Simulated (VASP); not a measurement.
Here is a VASP 6.6.1 calculation.

File INCAR:

```
ALGO = Normal
EDIFF = 1E-7
ENCUT = 520
GGA = PE
ISIF = 2
ISMEAR = 0
LASPH = T
LCHARG = F
LREAL = F
LWAVE = F
NBANDS = 24
NELM = 80
PREC = Accurate
SIGMA = 0.2
```

Contents of KPOINTS:

```
k-points
0
Gamma
  6 6 6
```

POSCAR

```
MnB6
1.0
   -0.0347896913     -0.0005395954      3.6029540807
   -2.9547603225      2.4424147124      0.0002208105
   -2.9541666285     -2.4416496785      0.0009151939
Mn B
1 6
Direct
    1.0000019416      0.9999985758     -0.0000028135
    0.7532452015      0.5376084564      0.9219425155
    0.2467971913      0.0780363971      0.4624060219
    0.2467490384      0.4623981375      0.0780466727
    0.7532042725      0.9219673251      0.5375960764
    0.4999550683      0.7859556479      0.2140500634
    0.5000472865      0.2140354601      0.7859614636
```

Potentials or basis: VASP PAW PBE potentials, release 64 (Mn_pv, B).

Run with:

```console
$ cat potpaw_PBE.64/Mn_pv/POTCAR potpaw_PBE.64/B/POTCAR > POTCAR
$ mpirun -np 1 vasp_std > vasp.out
```

Task: Estimate the band gap on the k mesh.

Result: Zero (an odd number of electrons rules out a gap without spin polarisation).

Task: Predict the largest force.

Result: 0.009 eV/Å.

Task: Estimate the pressure.

Result: 0.1 GPa.

Forces on the atoms (eV/Å):
```
Mn   0.000  0.000  0.000
B   -0.005  0.000 -0.008
B    0.004  0.000  0.007
B    0.004  0.000  0.008
B   -0.004  0.000 -0.007
B    0.000 -0.004  0.001
B    0.000  0.005 -0.001
```

Caveat: the run has no spin polarisation. Spin polarisation is off, so any magnetic state and its effect on volume and gap are missing.

The PBE single point behind this (7 atoms in its input) took 3.6 min on one MPI rank of Intel Xeon 8259CL. The host was shared, so the time is rough.
